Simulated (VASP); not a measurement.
Here is a VASP 6.6.1 calculation.

Contents of INCAR:

```
SYSTEM = FeI2
PREC = Accurate
ENCUT = 600
EDIFF = 1E-6
ISMEAR = 0
SIGMA = 0.1
LREAL = .FALSE.
LASPH = .TRUE.
NELM = 200
ALGO = Normal
ISIF = 2
LWAVE = .FALSE.
LCHARG = .TRUE.
ISPIN = 2
MAGMOM = 3.8 -3.8 0.16 -0.16 -0.16 0.16
LORBIT = 11
LMAXMIX = 4
GGA = PS
IVDW = 13
LELF = .TRUE.
LVHAR = .TRUE.
NBANDS = 35
GGA_COMPAT = .FALSE.
```

Contents of KPOINTS:

```
regular mesh
0
G
  6 6 2
  0 0 0
```

POSCAR

```
FeI2
1.0
    3.8611357634      0.0000000000      0.0000000000
   -1.9305678817      3.3438416585      0.0000000000
    0.0000000000      0.0000000000     12.9707449245
Fe I
2 4
Direct
    0.0000000000      0.0000000000      0.0000000000
    0.0000000000      0.0000000000      0.5000000000
    0.3333333333      0.6666666667      0.1242282190
    0.6666666667      0.3333333333      0.3757717810
    0.3333333333      0.6666666667      0.6242282190
    0.6666666667      0.3333333333      0.8757717810
```

Potentials or basis: VASP PAW PBE potentials, release 64 (Fe, I).

Launch:

```bash
$ cat potpaw_PBE.64/Fe/POTCAR potpaw_PBE.64/I/POTCAR > POTCAR
$ mpirun -np 1 vasp_std > vasp.out
```

Problem. What does it give for the net moment?

Solution. 0.00 μB per cell.

Problem. Predict the dispersion energy per atom.

Solution. -0.239 eV.

Stress tensor (GPa, compression positive):
```
-0.26  0.00  0.00
 0.00 -0.26  0.00
 0.00  0.00 -0.44
```

Caveat: the PAW data sets were made with another functional, which shifts forces and pressure a little.

The PBEsol+D4 single point behind this (6 atoms in its input) took 6.7 min of wall time on one MPI rank of Intel Xeon 8481C. The host was shared, so the time is rough.
